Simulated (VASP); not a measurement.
# Si5Mo2 in VASP: notebook

Si5Mo2 is run at these levels: PBE; tasks: single point.

All numbers are computed with VASP 6.6.1; they aren't measurements. Logs are shortened: lines on timing, memory, paths and dates and some standing lists are left out, and cuts for length are marked.

## 1. The cell of the first run

It takes space group P6/mmm (No. 191, hexagonal). Conventional cell: a = 4.318 Å, b = 4.318 Å, c = 7.081 Å, α = 90.00°, β = 90.00°, γ = 120.00°. Si (site symmetry 3m) has 7 Si at 2.49 to 2.87 Å and 3 Mo at 2.64 Å within 3.3 Å. Within 3.0 Å of Si (site symmetry 6/mmm) lie 2 Mo at 2.28 Å and 12 Si at 2.87 Å. Within 3.0 Å of Mo (site symmetry 6mm) lie 7 Si at 2.28 to 2.64 Å and 1 Mo at 2.52 Å.

The cell was generated, and may not be a known phase.

## 2. Single point, PBE

INCAR

```
ALGO = Normal
EDIFF = 1E-6
ENCUT = 500
GGA = PE
GGA_COMPAT = F
ISIF = 2
ISMEAR = 0
LASPH = T
LCHARG = F
LREAL = F
LWAVE = F
NBANDS = 33
NELM = 120
PREC = Accurate
SIGMA = 0.2
```

KPOINTS

```
k-points
0
Gamma
  4 4 3
```

POSCAR

```
Si5Mo2
1.0
    4.3179909387     -0.0000000028      0.0000000000
   -2.1589954670      3.7394898476      0.0000000000
    0.0000000000      0.0000000000      7.0805380852
Si Mo
5 2
Direct
    0.3333333333      0.6666666667      0.7010924261
    0.3333333333      0.6666666667      0.2989075739
    0.6666666667      0.3333333333      0.2989075739
    0.6666666667      0.3333333333      0.7010924261
    0.0000000000      0.0000000000      0.5000000000
    0.0000000000      0.0000000000      0.1778092202
    0.0000000000      0.0000000000      0.8221907798
```

Potentials or basis: VASP PAW PBE potentials, release 64 (Si, Mo_sv).

Command:

```
> cat potpaw_PBE.64/Si/POTCAR potpaw_PBE.64/Mo_sv/POTCAR > POTCAR
> mpirun -np 1 vasp_std > vasp.out
```

OUTCAR:

```text
EDIFF = 1E-6
   ENCUT = 500
   GGA = PE
   ISIF = 2
   ISMEAR = 0
   LASPH = T
   LREAL = F
   NELM = 120
   PREC = Accurate

 ion  position               nearest neighbor table
   1  0.333  0.667  0.701-   4 2.49   4 2.49   4 2.49   7 2.64   7 2.64   7 2.64   2 2.85   5 2.87
                             5 2.87   5 2.87
   2  0.333  0.667  0.299-   3 2.49   3 2.49   3 2.49   6 2.64   6 2.64   6 2.64   1 2.85   5 2.87
                             5 2.87   5 2.87
   3  0.667  0.333  0.299-   2 2.49   2 2.49   2 2.49   6 2.64   6 2.64   6 2.64   4 2.85   5 2.87
                             5 2.87   5 2.87
   4  0.667  0.333  0.701-   1 2.49   1 2.49   1 2.49   7 2.64   7 2.64   7 2.64   3 2.85   5 2.87
                             5 2.87   5 2.87
   5  0.000  0.000  0.500-   6 2.28   7 2.28   3 2.87   4 2.87   1 2.87   2 2.87   3 2.87   4 2.87
                             1 2.87   2 2.87   3 2.87   4 2.87   1 2.87   2 2.87
   6  0.000  0.000  0.178-   5 2.28   7 2.52   2 2.64   3 2.64   3 2.64   2 2.64   3 2.64   2 2.64

   7  0.000  0.000  0.822-   5 2.28   6 2.52   1 2.64   4 2.64   4 2.64   1 2.64   4 2.64   1 2.64

  LATTYP: Found a hexagonal cell.
 ALAT       =     4.3179909387
 C/A-ratio  =     1.6397760407

  Lattice vectors:

 A1 = (   4.3179909387,  -0.0000000028,   0.0000000000)
 A2 = (  -2.1589954670,   3.7394898476,   0.0000000000)
 A3 = (   0.0000000000,   0.0000000000,   7.0805380852)

Analysis of symmetry for initial positions (statically):
=====================================================================
 Subroutine PRICEL returns:
 Original cell was already a primitive cell.

 Routine SETGRP: Setting up the symmetry group for a
 hexagonal supercell.

 Subroutine GETGRP returns: Found 24 space group operations
 (whereof 24 operations were pure point group operations)
 out of a pool of 24 trial point group operations.

The static configuration has the point symmetry D_6h.

Analysis of symmetry for dynamics (positions and initial velocities):
=====================================================================
 Subroutine PRICEL returns:
 Original cell was already a primitive cell.

 Routine SETGRP: Setting up the symmetry group for a
 hexagonal supercell.

 Subroutine GETGRP returns: Found 24 space group operations
 (whereof 24 operations were pure point group operations)
 out of a pool of 24 trial point group operations.

The dynamic configuration has the point symmetry D_6h.

 Subroutine INISYM returns: Found 24 space group operations
 (whereof 24 operations are pure point group operations),
 and found     1 'primitive' translations

----------------------------------------------------------------------------------------

                                     Primitive cell

  volume of cell :     114.3300

  direct lattice vectors                    reciprocal lattice vectors
     4.317990939 -0.000000003  0.000000000     0.231589185  0.133708078  0.000000000
    -2.158995467  3.739489848  0.000000000     0.000000000  0.267416156  0.000000000
     0.000000000  0.000000000  7.080538085     0.000000000  0.000000000  0.141232204

  length of vectors
     4.317990939  4.317990939  7.080538085     0.267416156  0.267416156  0.141232204

  position of ions in fractional coordinates (direct lattice)
     0.333333333  0.666666667  0.701092426
     0.333333333  0.666666667  0.298907574
     0.666666667  0.333333333  0.298907574
     0.666666667  0.333333333  0.701092426
     0.000000000  0.000000000  0.500000000
     0.000000000  0.000000000  0.177809220
     0.000000000  0.000000000  0.822190780

  ion indices of the primitive-cell ions
   primitive index   ion index
                 1           1
                 2           2
                 3           3
                 4           4
                 5           5
                 6           6
                 7           7

----------------------------------------------------------------------------------------

 KPOINTS: k-points

Automatic generation of k-mesh.
 Grid dimensions read from file:
 generate k-points for:    4    4    3

 Generating k-lattice:

  Cartesian coordinates                     Fractional coordinates (reciprocal lattice)
     0.057897296  0.033427019  0.000000000     0.250000000 -0.000000000  0.000000000
     0.000000000  0.066854039  0.000000000     0.000000000  0.250000000  0.000000000
     0.000000000  0.000000000  0.047077401     0.000000000  0.000000000  0.333333333

  Length of vectors
     0.066854039  0.066854039  0.047077401

  Shift w.r.t. Gamma in fractional coordinates (k-lattice)
     0.000000000  0.000000000  0.000000000

 Subroutine IBZKPT returns following result:
 ===========================================

 Found      8 irreducible k-points:

 Following reciprocal coordinates:
            Coordinates               Weight
  0.000000  0.000000  0.000000      1.000000
  0.250000  0.000000  0.000000      6.000000
  0.500000  0.000000  0.000000      3.000000
  0.250000  0.250000  0.000000      6.000000
  0.000000  0.000000  0.333333      2.000000
  0.250000  0.000000  0.333333     12.000000
  0.500000  0.000000  0.333333      6.000000
  0.250000  0.250000  0.333333     12.000000
   k-points           NKPTS =      8   k-points in BZ     NKDIM =      8   number of bands    NBANDS=     33
   number of dos      NEDOS =    301   number of ions     NIONS =      7
   total plane-waves  NPLWV =  55296
   dimension x,y,z NGX =    32 NGY =   32 NGZ =   54
   dimension x,y,z NGXF=    64 NGYF=   64 NGZF=  108
   ions per type =               5   2
   NGX,Y,Z   is equivalent  to a cutoff of  12.32, 12.32, 12.68 a.u.
   NGXF,Y,Z  is equivalent  to a cutoff of  24.64, 24.64, 25.36 a.u.
 SYSTEM =  unknown system
   PREC   = accura    normal or accurate (medium, high low for compatibility)
   ISTART =      0    job   : 0-new  1-cont  2-samecut
   ICHARG =      2    charge: 1-file 2-atom 10-const
   ISPIN  =      1    spin polarized calculation?
   LNONCOLLINEAR =      F non collinear calculations
   LSORBIT =      F    spin-orbit coupling
   LASPH  =      T    aspherical Exc in radial PAW
   ENCUT  =  500.0 eV  36.75 Ry    6.06 a.u.   7.87  7.87 12.91*2*pi/ulx,y,z
   NELM   =    120;   NELMIN=  2; NELMDL= -5     # of ELM steps
   EDIFF  = 0.1E-05   stopping-criterion for ELM
   LREAL  =      F    real-space projection
   EDIFFG = 0.1E-04   stopping-criterion for IOM
   NSW    =      0    number of steps for IOM
   IBRION =     -1    ionic relax: 0-MD 1-quasi-New 2-CG
   NFREE  =      0    steps in history (QN), initial steepest desc. (CG)
   ISIF   =      2    stress and relaxation
   ISYM   =      2    0-nonsym 1-usesym 2-fastsym
   POTIM  = 0.5000    time-step for ionic-motion
   TEBEG  =    0.0;   TEEND  =   0.0 temperature during run
   PSTRESS=    0.0 pullay stress
   NELECT =      48.0000    total number of electrons
   NUPDOWN=      -1.0000    fix difference up-down
   EMIN   =  10.00;   EMAX   =-10.00  energy-range for DOS
   EFERMI =   0.00;   METHOD = LEGACY
   ISMEAR =     0;   SIGMA  =   0.20  broadening in eV -4-tet -1-fermi 0-gaus
   EFERMI_NEDOS =   21; number of points for ismear=-14 and -15
   IALGO  =     38    algorithm
   IMIX   =      4    mixing-type and parameters
     AMIX     =   0.40;   BMIX     =  1.00
     AMIX_MAG =   1.60;   BMIX_MAG =  1.00
  volume/ion in A,a.u.               =      16.33       110.22
  Fermi-wavevector in a.u.,A,eV,Ry     =   1.225844  2.316509 20.445379  1.502693
  Thomas-Fermi vector in A             =   2.360867
   LORBIT       =      0    0 simple, 1 ext, 2 COOP (PROOUT), +10 PAW based schemes
   GGA     = PE    functional components
   LHFCALC =     F    Hartree Fock is set to
   AEXX    =    0.0000 exact exchange contribution
   IVDW    =     0    specifies the selected vdW correction
   LEPSILON=     F    determine dielectric tensor
   LRPA    =     F    only Hartree local field effects (RPA)
 non-spin polarized calculation
 Gauss-broadening in eV      SIGMA  =   0.20
  energy-cutoff  :      500.00
  volume of cell :      114.33
 maximum number of plane-waves:      2914
 NGX is ok and might be reduce to    32

 number of electron      47.9999999 magnetization

 Free energy of the ion-electron system (eV)
  ---------------------------------------------------
  ext. energy  EPLUGINS =         0.00000000
  ---------------------------------------------------
  free energy    TOTEN  =       -46.18038696 eV

  energy without entropy =      -46.12250608  energy(sigma->0) =      -46.15144652

 E-fermi :   9.5323     XC(G=0): -11.1578

 val. band max:        9.4013334885   @ k =   0.5000   0.0000   0.0000
 cond. band min:       9.7028897168   @ k =   0.2500   0.2500   0.3333
 fundamental gap:      0.3015562283
 Fermi energy:         9.5322782815

 k-point     1 :       0.0000    0.0000    0.0000
  band No.  band energies     occupation
      1     -51.2232      2.00000
      2     -51.0866      2.00000
      3     -25.9590      2.00000
      4     -25.3478      2.00000
      5     -25.3478      2.00000
      6     -25.2353      2.00000
[... 25 lines left out ...]
     32      12.4868      0.00000
     33      12.4868      0.00000

 k-point     2 :       0.2500    0.0000    0.0000
  band No.  band energies     occupation
      1     -51.2230      2.00000
      2     -51.0863      2.00000
      3     -25.9579      2.00000
      4     -25.3567      2.00000
      5     -25.3500      2.00000
      6     -25.2434      2.00000
[... 25 lines left out ...]
     32      12.2191      0.00000
     33      12.4377      0.00000
[... 178 lines left out ...]
     32      13.9576      0.00000
     33      14.0634      0.00000

 k-point     8 :       0.2500    0.2500    0.3333
  band No.  band energies     occupation
      1     -51.2225      2.00000
      2     -51.0863      2.00000
      3     -25.9514      2.00000
      4     -25.3620      2.00000
      5     -25.3553      2.00000
      6     -25.2485      2.00000
[... 25 lines left out ...]
     32      13.1589      0.00000
     33      13.6524      0.00000

------------------------ aborting loop because EDIFF is reached ----------------------------------------

  FORCE on cell =-STRESS in cart. coord.  units (eV):
  Direction    XX          YY          ZZ          XY          YZ          ZX
  --------------------------------------------------------------------------------------
  -------------------------------------------------------------------------------------
  Total       -0.0484717     -0.0484717      0.2535973      0.0000000     -0.0000000      0.0000000
  in kB       -0.6792645     -0.6792645      3.5538148      0.0000000     -0.0000000      0.0000000
  external PRESSURE =       0.7317619 kB  Pullay stress =       0.0000000 kB

 VOLUME and BASIS-vectors are now :
 -----------------------------------------------------------------------------
  energy-cutoff  :      500.00
  volume of cell :      114.33
      direct lattice vectors                 reciprocal lattice vectors
     4.317990939 -0.000000003  0.000000000     0.231589185  0.133708078  0.000000000
    -2.158995467  3.739489848  0.000000000     0.000000000  0.267416156  0.000000000
     0.000000000  0.000000000  7.080538085     0.000000000  0.000000000  0.141232204

 POSITION                                       TOTAL-FORCE (eV/Angst)
 -----------------------------------------------------------------------------------
      0.00000      2.49299      4.96411         0.000000     -0.000000     -0.002382
      0.00000      2.49299      2.11643        -0.000000     -0.000000      0.002382
      2.15900      1.24650      2.11643         0.000000      0.000000      0.002382
      2.15900      1.24650      4.96411         0.000000      0.000000     -0.002382
      0.00000      0.00000      3.54027        -0.000000     -0.000000      0.000000
      0.00000      0.00000      1.25898        -0.000000     -0.000000     -0.024856
      0.00000      0.00000      5.82155        -0.000000      0.000000      0.024856
 -----------------------------------------------------------------------------------
    total drift:                                0.000000     -0.000000      0.000000

  FREE ENERGIE OF THE ION-ELECTRON SYSTEM (eV)
  ---------------------------------------------------
  free  energy   TOTEN  =       -46.1803869561 eV

  energy  without entropy=      -46.1225060795  energy(sigma->0) =      -46.15144652
```

It took 27 s on 1 thread of Intel Xeon (Emerald Rapids), shared host; peak memory 0.22 GiB.

Results:

```
Free energy            : -46.1804 eV
Pressure               : 0.1 GPa
Largest force          : 0.025 eV/Å
Band gap on the k mesh : zero (bands 24 and 25 overlap by 0.69 eV)
```

Forces in eV/Å, atoms in the order of the input:
```
Si   0.000  0.000 -0.002
Si   0.000  0.000  0.002
Si   0.000  0.000  0.002
Si   0.000  0.000 -0.002
Si   0.000  0.000  0.000
Mo   0.000  0.000 -0.025
Mo   0.000  0.000  0.025
```

Stress tensor (GPa, compression positive):
```
-0.07  0.00  0.00
 0.00 -0.07  0.00
 0.00  0.00  0.36
```

Levels at points of the mesh, in eV from the Fermi level:
```
           k point  band 21  band 22  band 23  band 24  band 25  band 26  band 27  band 28
(0.00, 0.00, 0.00)    -1.90    -1.90    -1.25     0.28     0.28     0.43     0.44     0.44
(0.50, 0.00, 0.00)    -1.43    -1.30    -1.18    -0.92    -0.20    -0.13     1.40     1.44
```

Caveat: the k points lie up to 0.42 Å⁻¹ apart, too coarse for converged energies and pressures of a metal.

## 3. Single point, PBE

This run uses another cell than the first one, of 13.97 Å³/atom.

INCAR

```
SYSTEM = Si5Mo2
PREC = Accurate
ENCUT = 500
EDIFF = 1E-6
ISMEAR = 0
SIGMA = 0.2
LREAL = .FALSE.
LASPH = .TRUE.
NELM = 120
ALGO = Normal
ISIF = 2
LWAVE = .FALSE.
LCHARG = .FALSE.
GGA = PE
NBANDS = 33
GGA_COMPAT = .FALSE.
```

KPOINTS

```
Automatic mesh
0
G
  4 4 3
  0 0 0
```

POSCAR

```
Si5Mo2
1.0
    4.9740120453      0.0000000000      0.0000000000
   -2.4870060227      4.3076207900      0.0000000000
    0.0000000000      0.0000000000      4.5654957668
Si Mo
5 2
Direct
    0.0000000000      0.0000000000      0.2586770421
    0.0000000000      0.0000000000      0.7413229579
    0.5000000000      0.0000000000      0.0000000000
    0.0000000000      0.5000000000      0.0000000000
    0.5000000000      0.5000000000      0.0000000000
    0.3333333333      0.6666666667      0.4995516395
    0.6666666667      0.3333333333      0.5004483605
```

Potentials or basis: VASP PAW PBE potentials, release 64 (Si, Mo_sv).

Command:

```
> cat potpaw_PBE.64/Si/POTCAR potpaw_PBE.64/Mo_sv/POTCAR > POTCAR
> mpirun -np 1 vasp_std > vasp.out
```

Wall time 49 s (1 thread of AMD EPYC (Zen 3), shared host); peak memory 0.17 GiB.

The run converged. Its results:

| Quantity | Value |
| --- | --- |
| Free energy | -46.8455 eV |
| Pressure | 0.0 GPa |
| Largest force | 0.007 eV/Å |
| Band gap on the k mesh | zero (bands 24 and 25 overlap by 0.78 eV) |

Forces in eV/Å, atoms in the order of the input:
```
Si   0.000  0.000 -0.007
Si   0.000  0.000  0.007
Si   0.000  0.000  0.000
Si   0.000  0.000  0.000
Si   0.000  0.000  0.000
Mo   0.000  0.000  0.002
Mo   0.000  0.000 -0.002
```

Stress tensor (GPa, compression positive):
```
-0.01  0.00  0.00
 0.00 -0.01  0.00
 0.00  0.00  0.11
```

Levels at points of the mesh, in eV from the Fermi level:
| k point | band 22 | band 23 | band 24 | band 25 | band 26 | band 27 |
| --- | --- | --- | --- | --- | --- | --- |
| (0.00, 0.00, 0.00) | -1.19 | -1.19 | -0.95 | -0.69 | -0.69 | 1.04 |
| (0.50, 0.00, 0.00) | -0.80 | -0.33 | -0.03 | 0.71 | 1.12 | 1.36 |

Caveat: the k points lie up to 0.46 Å⁻¹ apart, too coarse for converged energies and pressures of a metal.

## 4. Single point, PBE

This run uses another cell than the first one, of 14.49 Å³/atom.

INCAR

```
SYSTEM = Si5Mo2
  PREC = Accurate
  ENCUT = 500
  EDIFF = 1E-6
  ISMEAR = 0
  SIGMA = 0.2
  LREAL = .FALSE.
  LASPH = .TRUE.
  NELM = 120
  ALGO = Normal
  ISIF = 2
  LWAVE = .FALSE.
  LCHARG = .TRUE.
  GGA = PE
  LELF = .TRUE.
  LVHAR = .TRUE.
  NBANDS = 33
  GGA_COMPAT = .FALSE.
```

KPOINTS is that of step 3.

POSCAR

```
Si5Mo2
1.0
    4.9982136277      0.0000000029      0.0000000000
   -2.4991068164      4.3285799737      0.0000000000
    0.0000000000      0.0000000000      4.6893277033
Si Mo
5 2
Direct
    0.4999528526      0.0000000000      0.5000000000
    0.0000000000      0.4999528526      0.5000000000
    0.5000471474      0.5000471474      0.5000000000
    0.0000000000      0.0000000000      0.0000000000
    0.0000000000      0.0000000000      0.5000000000
    0.3333333333      0.6666666667      0.0000000000
    0.6666666667      0.3333333333      0.0000000000
```

Command:

```
> cat potpaw_PBE.64/Si/POTCAR potpaw_PBE.64/Mo_sv/POTCAR > POTCAR
> mpirun -np 1 vasp_std > vasp.out
```

Wall time 30 s (1 thread of Intel Xeon 8481C, shared host); peak memory 0.2 GiB.

It converged, with:

```
Free energy            : -46.9194 eV
Pressure               : 0.0 GPa
Band gap on the k mesh : zero (bands 24 and 25 overlap by 1.04 eV)
```

Levels at points of the mesh, in eV from the Fermi level:
| k point | band 21 | band 22 | band 23 | band 24 | band 25 | band 26 | band 27 | band 28 |
| --- | --- | --- | --- | --- | --- | --- | --- | --- |
| (0.00, 0.00, 0.00) | -1.79 | -0.71 | -0.71 | -0.52 | -0.52 | -0.48 | -0.04 | 2.68 |
| (0.50, 0.00, 0.00) | -1.03 | -0.67 | -0.35 | 0.43 | 0.47 | 1.06 | 1.46 | 1.54 |

Caveat: the k points lie up to 0.45 Å⁻¹ apart, too coarse for converged energies and pressures of a metal.

## 5. Overview

```tsv
cell	gap on the mesh (eV)	pressure (GPa)	largest force (eV/Å)
a = 4.318, b = 4.318, c = 7.081 Å, angles 90.0, 90.0, 120.0°, 7 atoms, atomic positions A	none	0.1	0.02
a = 4.974, b = 4.974, c = 4.565 Å, angles 90.0, 90.0, 120.0°, 7 atoms, atomic positions B	none	0.0	0.01
a = 4.998, b = 4.998, c = 4.689 Å, angles 90.0, 90.0, 120.0°, 7 atoms, atomic positions C	none	0.0	-
```

Alike in all rows: task single point; level PBE; potentials or basis VASP PAW PBE potentials, release 64 (Si, Mo_sv); no spin polarisation; k mesh 4 × 4 × 3; cutoff (eV) 500; smearing gaussian 0.2 eV.

Caveats: all runs use coarse meshes.

Total energies depend on the potentials used, so only differences within one code and one set of settings carry meaning.

The gap in the log of VASP goes by the Fermi energy; the results here count the filled bands.